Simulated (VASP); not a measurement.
Crystal: AsH3.

```
H As
1.0
     4.12279    0.00000    0.00000
     0.00000    4.12279    0.00000
     0.00000    0.00000    4.12279
H As
3 1
Cartesian
  2.0614 0.0000 0.0000
  0.0000 2.0614 0.0000
  0.0000 0.0000 2.0614
  0.0000 0.0000 0.0000
```

| Property | Result |
| --- | --- |
| Program | VASP 6.6.1 |
| Task | relaxation of cell and atoms |
| Functional | PBE |
| Potentials or basis | VASP PAW PBE potentials, release 64 (H, As) |
| Cutoff | 500 eV |
| k mesh | 4 × 4 × 4 |
| Occupations | gaussian, width 0.1 eV |
| Spin | no spin polarisation |

At the start: pressure -9.8 GPa; volume 17.52 Å³/atom.

Task: Where does the relaxation end?

Result: Over 5 steps the energy falls by 237.5 meV/atom and the volume is 11.91 Å³/atom (-32.0 %); space group Pm-3m (No. 221, to 0.1 Å) before and after.

The path:
```
step  energy change (eV)  largest force (eV/Å)  pressure (GPa)  volume (Å³)
   1              0.0000                0.0000           -9.84        70.08
   2             -0.5863                0.0000           -7.90        59.72
   3             -0.9193                0.0000           -3.05        50.62
   4             -0.9461                0.0000            1.25        46.55
   5             -0.9500                0.0000           -0.09        47.64
```

Final structure:
```yaml
crystal:
  lattice:
    - [3.62508, 0.00000, 0.00000]
    - [0.00000, 3.62508, 0.00000]
    - [0.00000, 0.00000, 3.62508]
  atoms:
    - { symbol: H, position: [0.50000, 0.00000, 0.00000] }
    - { symbol: H, position: [0.00000, 0.50000, 0.00000] }
    - { symbol: H, position: [0.00000, 0.00000, 0.50000] }
    - { symbol: As, position: [0.00000, 0.00000, 0.00000] }
```

Caveat: the k points lie up to 0.43 Å⁻¹ apart in the final cell, too coarse for converged energies and pressures of a metal; the volume moved by over 15 % at a fixed basis, so the end points are rough.

Cost: the PBE cell relaxation behind this (4 atoms in its input) took 51 s (wall time) on one MPI rank of Intel Xeon 8481C. Launch command: `mpirun -np 1 vasp_std > vasp.out`. The host was shared with other jobs, which can slow a run.
